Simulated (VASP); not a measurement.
The system is NaCl.

```
CELL_PARAMETERS angstrom
0.07642 2.87912 2.87912
2.87912 0.07642 2.87912
2.87912 2.87912 0.07642
ATOMIC_POSITIONS crystal
Na 0.00000 0.00000 0.00000
Cl 0.50000 0.50000 0.50000
```

This cell differs from its parent crystal: strain along [111] +4.1%.

Base run:

- Program: VASP 6.6.1
- Functional: r2SCAN
- Potentials or basis: VASP PAW PBE potentials, release 64 (Na_pv, Cl)
- Cutoff: 520 eV
- k mesh: 8 × 8 × 8
- Occupations: gaussian, width 0.01 eV
- Spin: no spin polarisation

Its results: band gap on the k mesh 5.77 eV; pressure -1.2 GPa.

**Question.** The run is repeated on the same cell with these changes: functional from r2SCAN to PBE; occupations from gaussian, width 0.01 eV to fermi-dirac, width 0.02 eV. What comes out?

**Answer.** Band gap on the k mesh 4.96 eV; pressure 0.2 GPa.

Caveats: the PAW data sets were made with another functional, which shifts forces and pressure a little (at least some runs).

A k mesh can miss the band edges.

Wall time of the runs with 2 atoms in the input: PBE single point, 18 s; r2SCAN single point, 1.7 min. They ran on one MPI rank of AMD EPYC 9R45 (Zen 5). The times give a sense of scale, and aren't a controlled comparison. The hosts were shared with other jobs, which can slow a run.
